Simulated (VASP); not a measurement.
# GaN (P3m1) in VASP: notebook

GaN is run at these levels: r2SCAN; tasks: single point.

All numbers are computed with VASP 6.6.1; they aren't measurements. Logs are shortened: lines on timing, memory, paths and dates and some standing lists are left out, and cuts for length are marked.

## Step 1: The cell of the first run

It takes space group P3m1 (No. 156, trigonal). The conventional cell has a = 3.183 Å, b = 3.183 Å, c = 14.867 Å, α = 90.00°, β = 90.00°, γ = 120.00°. Within 2.6 Å of Ga (site symmetry 3m) lie 4 N at 1.95 Å. Within 2.6 Å of Ga (site symmetry 3m) lie 4 N at 1.95 Å. Ga (site symmetry 3m) has 3 N at 1.95 Å within 2.6 Å. Ga (site symmetry 3m) has 4 N at 1.95 Å within 2.6 Å. Within 2.6 Å of N (site symmetry 3m) lie 4 Ga at 1.95 Å. Within 2.6 Å of N (site symmetry 3m) lie 4 Ga at 1.95 Å. N (site symmetry 3m) has 3 Ga at 1.95 Å within 2.6 Å. N (site symmetry 3m) has 4 Ga at 1.95 Å within 2.6 Å.

## Step 2: Single point, r2SCAN

File POSCAR:

```
GaN
1.0
   -3.1830984305      0.0000000000      0.0000000000
   -1.5915492152     -2.7566441035      0.0000000000
    0.0000000000      0.0000000000     14.8671924820
Ga N
4 4
Direct
    0.3333333333      0.3333333333      0.1086459982
    0.3333333333      0.3333333333      0.4573060594
    0.6666666667      0.6666666667      0.6316360901
    0.6666666667      0.6666666667      0.2829760288
    0.3333333333      0.3333333333      0.5886741242
    0.3333333333      0.3333333333      0.2400140630
    0.6666666667      0.6666666667      0.0656840324
    0.6666666667      0.6666666667      0.4143440936
```

File INCAR.step1:

```
PREC = Accurate ; ENCUT = 520
ISMEAR = 0 ; SIGMA = 0.05
LREAL = False ; LASPH = True
NELM = 100 ; NBANDS = 46
GGA = PE ; ALGO = Normal
EDIFF = 1E-4 ; LWAVE = True
LCHARG = False
```

File INCAR.step2:

```
PREC = Accurate ; ENCUT = 520
EDIFF = 1E-6 ; ISMEAR = 0
SIGMA = 0.05 ; LREAL = False
LASPH = True ; NELM = 100
ALGO = Normal ; ISIF = 2
LWAVE = False ; LCHARG = False
METAGGA = R2SCAN ; LMIXTAU = True
NBANDS = 46 ; ISTART = 1
```

File KPOINTS:

```
regular mesh
0
Gamma
  10 10 3
```

Potentials or basis: VASP PAW PBE potentials, release 64 (Ga_d, N).

Command:

```console
> cat potpaw_PBE.64/Ga_d/POTCAR potpaw_PBE.64/N/POTCAR > POTCAR
> cp INCAR.step1 INCAR
> mpirun -np 1 vasp_std > vasp.out
> cp INCAR.step2 INCAR
> mpirun -np 1 vasp_std > vasp.out
```

OUTCAR:

```text
PREC = Accurate
   ENCUT = 520
   EDIFF = 1E-6
   ISMEAR = 0
   LREAL = False
   LASPH = True
   NELM = 100
   ISIF = 2
   METAGGA = R2SCAN
   ISTART = 1

 ion  position               nearest neighbor table
   1  0.333  0.333  0.109-   7 1.95   7 1.95   7 1.95   6 1.95
   2  0.333  0.333  0.457-   8 1.95   8 1.95   8 1.95   5 1.95
   3  0.667  0.667  0.632-   5 1.95   5 1.95   5 1.95
   4  0.667  0.667  0.283-   6 1.95   6 1.95   6 1.95   8 1.95
   5  0.333  0.333  0.589-   3 1.95   3 1.95   3 1.95   2 1.95
   6  0.333  0.333  0.240-   4 1.95   4 1.95   4 1.95   1 1.95
   7  0.667  0.667  0.066-   1 1.95   1 1.95   1 1.95
   8  0.667  0.667  0.414-   2 1.95   2 1.95   2 1.95   4 1.95

  LATTYP: Found a hexagonal cell.
 ALAT       =     3.1830984304
 C/A-ratio  =     4.6706669011

  Lattice vectors:

 A1 = (   1.5915492152,   2.7566441035,   0.0000000000)
 A2 = (  -3.1830984305,   0.0000000000,   0.0000000000)
 A3 = (   0.0000000000,   0.0000000000,  14.8671924820)

Analysis of symmetry for initial positions (statically):
=====================================================================
 Subroutine PRICEL returns:
 Original cell was already a primitive cell.

 Routine SETGRP: Setting up the symmetry group for a
 hexagonal supercell.

 Subroutine GETGRP returns: Found  6 space group operations
 (whereof  6 operations were pure point group operations)
 out of a pool of 24 trial point group operations.

The static configuration has the point symmetry C_3v.

Analysis of symmetry for dynamics (positions and initial velocities):
=====================================================================
 Subroutine PRICEL returns:
 Original cell was already a primitive cell.

 Routine SETGRP: Setting up the symmetry group for a
 hexagonal supercell.

 Subroutine GETGRP returns: Found  6 space group operations
 (whereof  6 operations were pure point group operations)
 out of a pool of 24 trial point group operations.

The dynamic configuration has the point symmetry C_3v.

 Subroutine INISYM returns: Found  6 space group operations
 (whereof  6 operations are pure point group operations),
 and found     1 'primitive' translations

----------------------------------------------------------------------------------------

                                     Primitive cell

  volume of cell :     130.4547

  direct lattice vectors                    reciprocal lattice vectors
    -3.183098430  0.000000000  0.000000000    -0.314159308  0.181379961  0.000000000
    -1.591549215 -2.756644104  0.000000000     0.000000000 -0.362759922  0.000000000
     0.000000000  0.000000000 14.867192482     0.000000000  0.000000000  0.067262195

  length of vectors
     3.183098430  3.183098430 14.867192482     0.362759922  0.362759922  0.067262195

  position of ions in fractional coordinates (direct lattice)
     0.333333333  0.333333333  0.108645998
     0.333333333  0.333333333  0.457306059
     0.666666667  0.666666667  0.631636090
     0.666666667  0.666666667  0.282976029
     0.333333333  0.333333333  0.588674124
     0.333333333  0.333333333  0.240014063
     0.666666667  0.666666667  0.065684032
     0.666666667  0.666666667  0.414344094

  ion indices of the primitive-cell ions
   primitive index   ion index
                 1           1
                 2           2
                 3           3
                 4           4
                 5           5
                 6           6
                 7           7
                 8           8

----------------------------------------------------------------------------------------

 KPOINTS: regular mesh

Automatic generation of k-mesh.
 Grid dimensions read from file:
 generate k-points for:   10   10    3

 Generating k-lattice:

  Cartesian coordinates                     Fractional coordinates (reciprocal lattice)
    -0.031415931  0.018137996  0.000000000     0.100000000  0.000000000  0.000000000
     0.000000000 -0.036275992  0.000000000     0.000000000  0.100000000  0.000000000
     0.000000000  0.000000000  0.022420732     0.000000000  0.000000000  0.333333333

  Length of vectors
     0.036275992  0.036275992  0.022420732

  Shift w.r.t. Gamma in fractional coordinates (k-lattice)
     0.000000000  0.000000000  0.000000000

 Subroutine IBZKPT returns following result:
 ===========================================

 Found     36 irreducible k-points:

 Following reciprocal coordinates:
            Coordinates               Weight
  0.000000  0.000000  0.000000      1.000000
  0.100000 -0.000000  0.000000      6.000000
  0.200000 -0.000000  0.000000      6.000000
  0.300000  0.000000  0.000000      6.000000
  0.400000  0.000000  0.000000      6.000000
  0.500000 -0.000000  0.000000      3.000000
[... 16 lines left out ...]
  0.400000  0.400000  0.333333      6.000000
  0.500000 -0.000000  0.333333      6.000000
 [... further k-points ...]
   k-points           NKPTS =     36   k-points in BZ     NKDIM =     36   number of bands    NBANDS=     46
   number of dos      NEDOS =    301   number of ions     NIONS =      8
   total plane-waves  NPLWV =  64512
   dimension x,y,z NGX =    24 NGY =   24 NGZ =  112
   dimension x,y,z NGXF=    48 NGYF=   48 NGZF=  224
   ions per type =               4   4
   NGX,Y,Z   is equivalent  to a cutoff of  12.53, 12.53, 12.52 a.u.
   NGXF,Y,Z  is equivalent  to a cutoff of  25.07, 25.07, 25.05 a.u.
 SYSTEM =  unknown system
   PREC   = accura    normal or accurate (medium, high low for compatibility)
   ISTART =      1    job   : 0-new  1-cont  2-samecut
   ICHARG =      0    charge: 1-file 2-atom 10-const
   ISPIN  =      1    spin polarized calculation?
   LNONCOLLINEAR =      F non collinear calculations
   LSORBIT =      F    spin-orbit coupling
   LASPH  =      T    aspherical Exc in radial PAW
   ENCUT  =  520.0 eV  38.22 Ry    6.18 a.u.   5.92  5.92 27.64*2*pi/ulx,y,z
   NELM   =    100;   NELMIN=  2; NELMDL=  0     # of ELM steps
   EDIFF  = 0.1E-05   stopping-criterion for ELM
   LREAL  =      F    real-space projection
   EDIFFG = 0.1E-04   stopping-criterion for IOM
   NSW    =      0    number of steps for IOM
   IBRION =     -1    ionic relax: 0-MD 1-quasi-New 2-CG
   NFREE  =      0    steps in history (QN), initial steepest desc. (CG)
   ISIF   =      2    stress and relaxation
   ISYM   =      2    0-nonsym 1-usesym 2-fastsym
   POTIM  = 0.5000    time-step for ionic-motion
   TEBEG  =    0.0;   TEEND  =   0.0 temperature during run
   PSTRESS=    0.0 pullay stress
   NELECT =      72.0000    total number of electrons
   NUPDOWN=      -1.0000    fix difference up-down
   EMIN   =  10.00;   EMAX   =-10.00  energy-range for DOS
   EFERMI =   0.00;   METHOD = LEGACY
   ISMEAR =     0;   SIGMA  =   0.05  broadening in eV -4-tet -1-fermi 0-gaus
   EFERMI_NEDOS =   21; number of points for ismear=-14 and -15
   IALGO  =     38    algorithm
   IMIX   =      4    mixing-type and parameters
     AMIX     =   0.40;   BMIX     =  1.00
     AMIX_MAG =   1.60;   BMIX_MAG =  1.00
  volume/ion in A,a.u.               =      16.31       110.04
  Fermi-wavevector in a.u.,A,eV,Ry     =   1.342865  2.537647 24.535208  1.803287
  Thomas-Fermi vector in A             =   2.470985
   LORBIT       =      0    0 simple, 1 ext, 2 COOP (PROOUT), +10 PAW based schemes
   METAGGA = R2SCAN    functional components
   LHFCALC =     F    Hartree Fock is set to
   AEXX    =    0.0000 exact exchange contribution
   IVDW    =     0    specifies the selected vdW correction
   LEPSILON=     F    determine dielectric tensor
   LRPA    =     F    only Hartree local field effects (RPA)
 non-spin polarized calculation
 Gauss-broadening in eV      SIGMA  =   0.05
  energy-cutoff  :      520.00
  volume of cell :      130.45
 maximum number of plane-waves:      3542
   NGX = 11   NGY = 11   NGZ = 55

 number of electron      72.0000022 magnetization

 Free energy of the ion-electron system (eV)
  ---------------------------------------------------
  ext. energy  EPLUGINS =         0.00000000
  ---------------------------------------------------
  free energy    TOTEN  =       -83.85422575 eV

  energy without entropy =      -83.83834273  energy(sigma->0) =      -83.84628424

 E-fermi :   2.5341     XC(G=0):  -9.7689

 val. band max:        2.5341217531   @ k =   0.3000   0.1000   0.0000
 cond. band min:       2.5447908538   @ k =  -0.4000   0.3000   0.3333
 fundamental gap:      0.0106691007
 Fermi energy:         2.5341373357

 k-point     1 :       0.0000    0.0000    0.0000
  band No.  band energies     occupation
      1     -16.0922      2.00000
      2     -15.1252      2.00000
      3     -14.1201      2.00000
      4     -13.7925      2.00000
      5     -13.7925      2.00000
      6     -13.6058      2.00000
[... 38 lines left out ...]
     45      11.2282      0.00000
     46      11.4628      0.00000

 k-point     2 :       0.1000   -0.0000    0.0000
  band No.  band energies     occupation
      1     -16.0202      2.00000
      2     -15.0611      2.00000
      3     -14.0572      2.00000
      4     -13.7932      2.00000
      5     -13.7785      2.00000
      6     -13.5990      2.00000
[... 38 lines left out ...]
     45      11.1230      0.00000
     46      11.4967      0.00000

 k-point     3 :       0.2000   -0.0000    0.0000
  band No.  band energies     occupation
      1     -15.8438      2.00000
      2     -14.9012      2.00000
      3     -13.9010      2.00000
      4     -13.7776      2.00000
      5     -13.7476      2.00000
      6     -13.6116      2.00000
[... 38 lines left out ...]
     45      10.6981      0.00000
     46      11.5373      0.00000

 k-point     4 :       0.3000    0.0000    0.0000
  band No.  band energies     occupation
      1     -15.6598      2.00000
      2     -14.7263      2.00000
      3     -13.7521      2.00000
      4     -13.7307      2.00000
      5     -13.7229      2.00000
      6     -13.6197      2.00000
[... 920 lines left out ...]
     45      10.8932      0.00000
     46      11.3404      0.00000

 k-point    23 :       0.4000    0.4000    0.3333
  band No.  band energies     occupation
      1     -15.5443      2.00000
      2     -14.6104      2.00000
      3     -13.7425      2.00000
      4     -13.7130      2.00000
      5     -13.6185      2.00000
      6     -13.6118      2.00000
[... 38 lines left out ...]
     45      10.8461      0.00000
     46      11.4253      0.00000

 k-point    24 :       0.5000   -0.0000    0.3333
  band No.  band energies     occupation
      1     -15.5084      2.00000
      2     -14.5732      2.00000
      3     -13.7428      2.00000
      4     -13.7110      2.00000
      5     -13.6059      2.00000
      6     -13.5818      2.00000
[... 38 lines left out ...]
     45      10.7576      0.00000
     46      11.9750      0.00000

 [... further k-points ...]
[... 5 lines left out ...]
  --------------------------------------------------------------------------------------
  -------------------------------------------------------------------------------------
  Total       -0.6896063     -0.6896063      1.7652648      0.0000000     -0.0000000      0.0000000
  in kB       -8.4693886     -8.4693886     21.6800713      0.0000000     -0.0000000      0.0000000
  external PRESSURE =       1.5804314 kB  Pullay stress =       0.0000000 kB

 VOLUME and BASIS-vectors are now :
 -----------------------------------------------------------------------------
  energy-cutoff  :      520.00
  volume of cell :      130.45
      direct lattice vectors                 reciprocal lattice vectors
    -3.183098430  0.000000000  0.000000000    -0.314159308  0.181379961  0.000000000
    -1.591549215 -2.756644104  0.000000000     0.000000000 -0.362759922  0.000000000
     0.000000000  0.000000000 14.867192482     0.000000000  0.000000000  0.067262195

 POSITION                                       TOTAL-FORCE (eV/Angst)
 -----------------------------------------------------------------------------------
     -1.59155     -0.91888      1.61526         0.000000      0.000000     -2.028530
     -1.59155     -0.91888      6.79886        -0.000000     -0.000000     -1.213515
     -3.18310     -1.83776      9.39066         0.000000     -0.000000     -0.140290
     -3.18310     -1.83776      4.20706         0.000000      0.000000     -1.103989
     -1.59155     -0.91888      8.75193        -0.000000     -0.000000      0.887953
     -1.59155     -0.91888      3.56834        -0.000000     -0.000000      1.295351
     -3.18310     -1.83776      0.97654        -0.000000     -0.000000      1.312335
     -3.18310     -1.83776      6.16013        -0.000000     -0.000000      0.990685
 -----------------------------------------------------------------------------------
    total drift:                                0.000000      0.000000      0.053497

  FREE ENERGIE OF THE ION-ELECTRON SYSTEM (eV)
  ---------------------------------------------------
  free  energy   TOTEN  =       -83.8542257538 eV

  energy  without entropy=      -83.8383427285  energy(sigma->0) =      -83.84628424
```

Wall time 11 min (1 thread of Intel Xeon 6975P-C (Granite Rapids), shared host); peak memory 0.35 GiB.

Results:

```
Free energy            : -83.8542 eV
Pressure               : 0.2 GPa
Largest force          : 2.029 eV/Å
Band gap on the k mesh : zero (band 36 reaches 3.01 eV, above the bottom of band 37 at 2.50 eV)
```

Forces in eV/Å, atoms in the order of the input:
```
Ga   0.000  0.000 -2.029
Ga   0.000  0.000 -1.214
Ga   0.000  0.000 -0.140
Ga   0.000  0.000 -1.104
N    0.000  0.000  0.888
N    0.000  0.000  1.295
N    0.000  0.000  1.312
N    0.000  0.000  0.991
```

Stress tensor (GPa, compression positive):
```
-0.85  0.00  0.00
 0.00 -0.85  0.00
 0.00  0.00  2.17
```

Caveat: the PAW data sets were made with another functional, which shifts forces and pressure a little.

## Step 3: Single point, r2SCAN

This run uses another cell than the first one, of 17.95 Å³/atom, 1.101 times its volume.

File POSCAR:

```
GaN
1.0
   -3.1830984305      0.0000000000      0.0000000000
   -1.5915492152     -2.7566441035      0.0000000000
    0.0000000000      0.0000000000     16.3671924820
Ga N
4 4
Direct
    0.3333333333      0.3333333333      0.0986889456
    0.3333333333      0.3333333333      0.4153954453
    0.6666666667      0.6666666667      0.5737486951
    0.6666666667      0.6666666667      0.2570421954
    0.3333333333      0.3333333333      0.5347240538
    0.3333333333      0.3333333333      0.2180175541
    0.6666666667      0.6666666667      0.0596643043
    0.6666666667      0.6666666667      0.3763708040
```

INCAR.step1 is that of step 2.

INCAR.step2: that of step 2 with these lines changed.

```diff
@@ -5,4 +5,5 @@
 ALGO = Normal ; ISIF = 2
-LWAVE = False ; LCHARG = False
+LWAVE = False ; LCHARG = True
 METAGGA = R2SCAN ; LMIXTAU = True
+LELF = True ; LVHAR = True
 NBANDS = 46 ; ISTART = 1
```

KPOINTS is that of step 2.

Potentials or basis: VASP PAW PBE potentials, release 64 (Ga_d, N).

Command:

```console
> cat potpaw_PBE.64/Ga_d/POTCAR potpaw_PBE.64/N/POTCAR > POTCAR
> cp INCAR.step1 INCAR
> mpirun -np 1 vasp_std > vasp.out
> cp INCAR.step2 INCAR
> mpirun -np 1 vasp_std > vasp.out
```

It took 10 min on 1 thread of Intel Xeon 6975P-C (Granite Rapids), shared host; peak memory 0.38 GiB.

Results (log left out):

```yaml
Free_energy: -83.8236 eV
Pressure: 0.2 GPa
Largest_force: 2.084 eV/Å
Band_gap_on_the_k_mesh: zero (band 36 reaches 2.21 eV, above the bottom of band 37 at 1.70 eV)
```

Forces in eV/Å, atoms in the order of the input:
```
Ga   0.000  0.000 -2.084
Ga   0.000  0.000 -1.214
Ga   0.000  0.000 -0.102
Ga   0.000  0.000 -1.097
N    0.000  0.000  0.843
N    0.000  0.000  1.285
N    0.000  0.000  1.400
N    0.000  0.000  0.969
```

Stress tensor (GPa, compression positive):
```
-0.75  0.00  0.00
 0.00 -0.75  0.00
 0.00  0.00  2.04
```

Levels at points of the mesh, in eV from the Fermi level:
```tsv
k point	band 32	band 33	band 34	band 35	band 36	band 37	band 38	band 39	band 40	band 41
(0.00, 0.00, 0.00)	-1.11	-0.94	-0.94	-0.11	0.47	0.47	2.49	3.13	3.88	5.17
(0.50, 0.00, 0.00)	-3.37	-2.48	-2.35	-0.89	-0.12	0.44	2.89	4.17	4.79	5.71
```

Caveat: the PAW data sets were made with another functional, which shifts forces and pressure a little.
